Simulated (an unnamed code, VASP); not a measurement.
**CdSe: VASP beside the unnamed code**

The input POSCAR:

```
CdSe
1.0
    0.0000000000      3.0524420594      3.0524420594
    3.0524420594      0.0000000000      3.0524420594
    3.0524420594      3.0524420594      0.0000000000
Cd Se
1 1
Direct
    0.0000000000      0.0000000000      0.0000000000
    0.2500000000      0.2500000000      0.2500000000
```

INCAR.step1

```
SYSTEM = CdSe
PREC = Accurate
ENCUT = 520
EDIFF = 1E-5
ISMEAR = 0
SIGMA = 0.01
LREAL = .FALSE.
LASPH = .TRUE.
NELM = 60
ALGO = Normal
ISIF = 2
LWAVE = .TRUE.
LCHARG = .FALSE.
NBANDS = 16
GGA = PE
```

Contents of INCAR.step2:

```
SYSTEM = CdSe
PREC = Accurate
ENCUT = 520
EDIFF = 1E-6
ISMEAR = 0
SIGMA = 0.01
LREAL = .FALSE.
LASPH = .TRUE.
NELM = 60
ALGO = Normal
ISIF = 2
LWAVE = .FALSE.
LCHARG = .FALSE.
GGA = PE
LHFCALC = .TRUE.
HFSCREEN = 0.2079
PRECFOCK = Normal
NBANDS = 16
ISTART = 1
```

File KPOINTS:

```
Automatic mesh
0
G
  6 6 6
  0 0 0
```

Input for the unnamed code:

```yaml
crystal:
  lattice:
    - [0.0, 3.0524420594, 3.0524420594]
    - [3.0524420594, 0.0, 3.0524420594]
    - [3.0524420594, 3.0524420594, 0.0]
  atoms:
    - { symbol: Cd, position: [0.0, 0.0, 0.0] }
    - { symbol: Se, position: [0.25, 0.25, 0.25] }
kpoints:
  mp_grid: { grid: [6, 6, 6] }
  band_path:
    path:
      - [0.0, 0.0, 0.0]
      - [-0.5, -0.5, 0.0]
      - [-0.375, -0.375, 0.25]
      - [-0.375, 0.0, 0.375]
      - [0.0, 0.0, 0.5]
      - [-0.5, -0.25, 0.25]
    npoints: 1
hamiltonian:
  xc: hse06
scf:
  occupations: { method: fixed }
  n_extra_bands: 4
output:
  forces: true
  stress: true
  eigenvalues: true
```

Change from the starting cell: hydrostatic strain -0.5%.

Alike in both runs: task single point; functional HSE06; k mesh 6 × 6 × 6; no spin polarisation.

```csv
,VASP,unnamed code
version,VASP 6.6.1,unnamed code
potentials or method,"VASP PAW PBE potentials, release 64 (Cd, Se)","plane waves, PAW"
plane-wave cutoff (eV),520,420
occupations,"gaussian, width 0.01 eV",fixed
valence electrons in the cell,18,36
```

|  | VASP | unnamed code | unnamed code less VASP |
| --- | --- | --- | --- |
| gap on the k mesh at the Fermi level (eV) | 1.52 | 1.52 | -0.003 |
| pressure (GPa) | 1.2 | 1.0 | -0.18 |

VASP's potentials hold 18 valence electrons a cell and the unnamed code's 36, so a difference there can come from the potentials and not from the codes. The unnamed code's warnings: stress exchange threshold loose, stress scf threshold loose.

Cost of the runs:

- unnamed code: 195 s of wall time on 2 threads (processor not recorded), started by `dft run input.yaml --threads 2 --pin off --max-ram 2211MiB --backend cpu --events-out ev --progress --plain --runs-dir out`.

Each run was timed once on a host shared with other jobs, which can slow it. A run may also have computed things that aren't shown. The unnamed code was a development build. These times show the scale of the cost.
